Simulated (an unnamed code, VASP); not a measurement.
# Mo3W in VASP and in the unnamed code

```xyz
8
Lattice="6.5833 0.0000 0.0000 -3.2917 5.7013 0.0000 0.0000 0.0000 5.0656" Properties=species:S:1:pos:R:3 pbc="T T T"
Mo    0.0000    1.9123    1.2664
Mo    1.6356    4.7452    1.2664
Mo   -1.6356    4.7452    1.2664
Mo    3.2917    3.7891    3.7992
Mo    1.6561    0.9561    3.7992
Mo    4.9273    0.9561    3.7992
W     0.0000    3.8009    3.7992
W     3.2917    1.9004    1.2664
```

Change from the starting cell: species swapped into the Y3Er type (P6_3/mmc, No. 194).

Alike in both runs: task relaxation of cell and atoms; functional PBE; k mesh 3 × 3 × 4; occupations gaussian, width 0.1 eV; no spin polarisation.

|  | VASP | unnamed code |
| --- | --- | --- |
| version | VASP 6.6.1 | unnamed code |
| potentials or method | VASP PAW PBE potentials, release 64 (Mo_sv, W_sv), cutoff 500 eV | scalar-relativistic, plane waves, PAW |
| valence electrons in the cell | 112 | 112 |

|  | VASP | unnamed code | unnamed code less VASP |
| --- | --- | --- | --- |
| gap on the k mesh at the Fermi level, each at its own relaxed structure (eV) | none | none | - |
| relaxed volume (Å³/atom) | 16.10 | 16.09 | -0.014 |
| relaxed cell length with the largest relative difference (Å) | 4.492 | 4.491 | -0.0015 |

A gap of «none» marks a metal or a gap that the smearing closes.

The k mesh is coarse, so the values compare programs but aren't converged. Spin-orbit coupling is off throughout. Noted on VASP's run: the volume moved by over 15 %.

Cost of the runs:

- unnamed code: 110 s of wall time on 1 thread of an Arm Neoverse N1, started by `dft run input.yaml --threads 1 --pin off --max-ram 2560MiB --backend cpu --events-out ev --progress --plain --runs-dir out`.

Each time is that of a single run on a host shared with other jobs, which can slow it. The unnamed code's time covers its whole relaxation, of 8 steps. The unnamed code was a development build. These times show the scale of the cost.
